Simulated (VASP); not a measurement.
# Ti (P6_3/mmc) in VASP: single point with r2SCAN

Aim: the single point of Ti with r2SCAN.

Program: VASP 6.6.1. These are calculated values, not measurements. Logs are shortened: lines on timing, memory, paths and dates and some standing lists are left out, and cuts for length are marked.

### Step 1. The cell of the first run

It takes space group P6_3/mmc (No. 194, hexagonal). Conventional cell: a = 2.936 Å, b = 2.936 Å, c = 4.642 Å, α = 90.00°, β = 90.00°, γ = 120.00°. Ti (site symmetry -6m2) has 12 Ti at 2.87 to 2.94 Å within 3.8 Å.

### Step 2. Single point, r2SCAN

POSCAR reads:

```
Ti
1.0
    2.9358685257      0.0000000000      0.0000000000
   -1.4679342628      2.5425367254      0.0000000000
    0.0000000000      0.0000000000      4.6417578510
Ti
2
Direct
    0.3333333333      0.6666666667      0.2500000000
    0.6666666667      0.3333333333      0.7500000000
```

INCAR.step1 reads:

```
PREC = Accurate
ENCUT = 550
ISMEAR = -1
SIGMA = 0.1
LREAL = False
LASPH = True
NELM = 120
NBANDS = 19
GGA = PE
ALGO = Normal
EDIFF = 1E-5
LWAVE = True
LCHARG = False
GGA_COMPAT = False
```

INCAR.step2 reads:

```
PREC = Accurate
ENCUT = 550
EDIFF = 1E-6
ISMEAR = -1
SIGMA = 0.1
LREAL = False
LASPH = True
NELM = 120
ALGO = Normal
ISIF = 2
LWAVE = False
LCHARG = False
METAGGA = R2SCAN
LMIXTAU = True
NBANDS = 19
ISTART = 1
GGA_COMPAT = False
```

KPOINTS reads:

```
Automatic mesh
0
Gamma
  12 12 8
```

Potentials or basis: VASP PAW PBE potentials, release 64 (Ti_sv).

Started as:

```console
$ cat potpaw_PBE.64/Ti_sv/POTCAR > POTCAR
$ cp INCAR.step1 INCAR
$ mpirun -np 1 vasp_std > vasp.out
$ cp INCAR.step2 INCAR
$ mpirun -np 1 vasp_std > vasp.out
```

OUTCAR:

```text
PREC = Accurate
   ENCUT = 550
   EDIFF = 1E-6
   ISMEAR = -1
   LREAL = False
   LASPH = True
   NELM = 120
   ISIF = 2
   METAGGA = R2SCAN
   ISTART = 1

 ion  position               nearest neighbor table
   1  0.333  0.667  0.250-   2 2.87   2 2.87   2 2.87   2 2.87   2 2.87   2 2.87
   2  0.667  0.333  0.750-   1 2.87   1 2.87   1 2.87   1 2.87   1 2.87   1 2.87

  LATTYP: Found a hexagonal cell.
 ALAT       =     2.9358685257
 C/A-ratio  =     1.5810509941

  Lattice vectors:

 A1 = (   2.9358685257,   0.0000000000,   0.0000000000)
 A2 = (  -1.4679342628,   2.5425367254,   0.0000000000)
 A3 = (   0.0000000000,   0.0000000000,   4.6417578510)

Analysis of symmetry for initial positions (statically):
=====================================================================
 Subroutine PRICEL returns:
 Original cell was already a primitive cell.

 Routine SETGRP: Setting up the symmetry group for a
 hexagonal supercell.

 Subroutine GETGRP returns: Found 24 space group operations
 (whereof 12 operations were pure point group operations)
 out of a pool of 24 trial point group operations.

The static configuration has the point symmetry D_3d.
 The point group associated with its full space group is D_6h.

Analysis of symmetry for dynamics (positions and initial velocities):
=====================================================================
 Subroutine PRICEL returns:
 Original cell was already a primitive cell.

 Routine SETGRP: Setting up the symmetry group for a
 hexagonal supercell.

 Subroutine GETGRP returns: Found 24 space group operations
 (whereof 12 operations were pure point group operations)
 out of a pool of 24 trial point group operations.

The dynamic configuration has the point symmetry D_3d.
 The point group associated with its full space group is D_6h.

 Subroutine INISYM returns: Found 24 space group operations
 (whereof 12 operations are pure point group operations),
 and found     1 'primitive' translations

----------------------------------------------------------------------------------------

                                     Primitive cell

  volume of cell :      34.6487

[... 80 lines left out ...]
   ISTART =      1    job   : 0-new  1-cont  2-samecut
   ICHARG =      0    charge: 1-file 2-atom 10-const
   ISPIN  =      1    spin polarized calculation?
   LNONCOLLINEAR =      F non collinear calculations
   LSORBIT =      F    spin-orbit coupling
   LASPH  =      T    aspherical Exc in radial PAW
   ENCUT  =  550.0 eV  40.42 Ry    6.36 a.u.   5.61  5.61  8.88*2*pi/ulx,y,z
   NELM   =    120;   NELMIN=  2; NELMDL=  0     # of ELM steps
   EDIFF  = 0.1E-05   stopping-criterion for ELM
   LREAL  =      F    real-space projection
   EDIFFG = 0.1E-04   stopping-criterion for IOM
   NSW    =      0    number of steps for IOM
   IBRION =     -1    ionic relax: 0-MD 1-quasi-New 2-CG
   NFREE  =      0    steps in history (QN), initial steepest desc. (CG)
   ISIF   =      2    stress and relaxation
   ISYM   =      2    0-nonsym 1-usesym 2-fastsym
   POTIM  = 0.5000    time-step for ionic-motion
   TEBEG  =    0.0;   TEEND  =   0.0 temperature during run
   PSTRESS=    0.0 pullay stress
   NELECT =      24.0000    total number of electrons
   NUPDOWN=      -1.0000    fix difference up-down
   EMIN   =  10.00;   EMAX   =-10.00  energy-range for DOS
   EFERMI =   0.00;   METHOD = LEGACY
   ISMEAR =    -1;   SIGMA  =   0.10  broadening in eV -4-tet -1-fermi 0-gaus
   EFERMI_NEDOS =   21; number of points for ismear=-14 and -15
   IALGO  =     38    algorithm
   IMIX   =      4    mixing-type and parameters
     AMIX     =   0.40;   BMIX     =  1.00
     AMIX_MAG =   1.60;   BMIX_MAG =  1.00
  volume/ion in A,a.u.               =      17.32       116.91
  Fermi-wavevector in a.u.,A,eV,Ry     =   1.448493  2.737255 28.546828  2.098133
  Thomas-Fermi vector in A             =   2.566328
   LORBIT       =      0    0 simple, 1 ext, 2 COOP (PROOUT), +10 PAW based schemes
   METAGGA = R2SCAN    functional components
   LHFCALC =     F    Hartree Fock is set to
   AEXX    =    0.0000 exact exchange contribution
   IVDW    =     0    specifies the selected vdW correction
   LEPSILON=     F    determine dielectric tensor
   LRPA    =     F    only Hartree local field effects (RPA)
 non-spin polarized calculation
  energy-cutoff  :      550.00
  volume of cell :       34.65
 maximum number of plane-waves:      1032
 NGX is ok and might be reduce to    24

 number of electron      24.0000002 magnetization

 Free energy of the ion-electron system (eV)
  ---------------------------------------------------
  ext. energy  EPLUGINS =         0.00000000
  ---------------------------------------------------
  free energy    TOTEN  =       -25.93151159 eV

  energy without entropy =      -25.86655499  energy(sigma->0) =      -25.89903329

 E-fermi :   8.4104     XC(G=0): -12.4093

 val. band max:        8.3860606602   @ k =   0.3333   0.2500   0.3750
 cond. band min:       8.4444902425   @ k =   0.1667   0.0000   0.0000
 fundamental gap:      0.0584295822
 Fermi energy:         8.4103781768

 k-point     1 :       0.0000    0.0000    0.0000
  band No.  band energies     occupation
      1     -50.8029      2.00000
      2     -50.6569      2.00000
      3     -26.3656      2.00000
      4     -25.6970      2.00000
      5     -25.6970      2.00000
      6     -25.6199      2.00000
[... 505 lines left out ...]
      6     -25.8046      2.00000
[... 11 lines left out ...]
     18      11.3635      0.00000
     19      12.1568      0.00000

 [... further k-points ...]

------------------------ aborting loop because EDIFF is reached ----------------------------------------

  FORCE on cell =-STRESS in cart. coord.  units (eV):
  Direction    XX          YY          ZZ          XY          YZ          ZX
  --------------------------------------------------------------------------------------
  -------------------------------------------------------------------------------------
  Total        0.0909402      0.0909402      0.0825924      0.0000000      0.0000000      0.0000000
  in kB        4.2051357      4.2051357      3.8191312      0.0000000      0.0000000      0.0000000
  external PRESSURE =       4.0764675 kB  Pullay stress =       0.0000000 kB

 VOLUME and BASIS-vectors are now :
 -----------------------------------------------------------------------------
  energy-cutoff  :      550.00
  volume of cell :       34.65
      direct lattice vectors                 reciprocal lattice vectors
     2.935868526  0.000000000  0.000000000     0.340614708  0.196653993  0.000000000
    -1.467934263  2.542536725  0.000000000     0.000000000  0.393307986  0.000000000
     0.000000000  0.000000000  4.641757851     0.000000000  0.000000000  0.215435624

 POSITION                                       TOTAL-FORCE (eV/Angst)
 -----------------------------------------------------------------------------------
     -0.00000      1.69502      1.16044        -0.000000      0.000000      0.000000
      1.46793      0.84751      3.48132         0.000000     -0.000000      0.000000
 -----------------------------------------------------------------------------------
    total drift:                                0.000000     -0.000000      0.000000

  FREE ENERGIE OF THE ION-ELECTRON SYSTEM (eV)
  ---------------------------------------------------
  free  energy   TOTEN  =       -25.9315115879 eV

  energy  without entropy=      -25.8665549877  energy(sigma->0) =      -25.89903329
```

It took 2.9 min on 1 thread of Intel Xeon 8481C, shared host; peak memory 0.2 GiB.

What came out:

```yaml
Free_energy: -25.9315 eV
Pressure: 0.4 GPa
Band_gap_on_the_k_mesh: zero (bands 12 and 13 overlap by 1.21 eV)
```

Caveat: the PAW data sets were made with another functional, which shifts forces and pressure a little.

The gap in the log of VASP goes by the Fermi energy; the results here count the filled bands.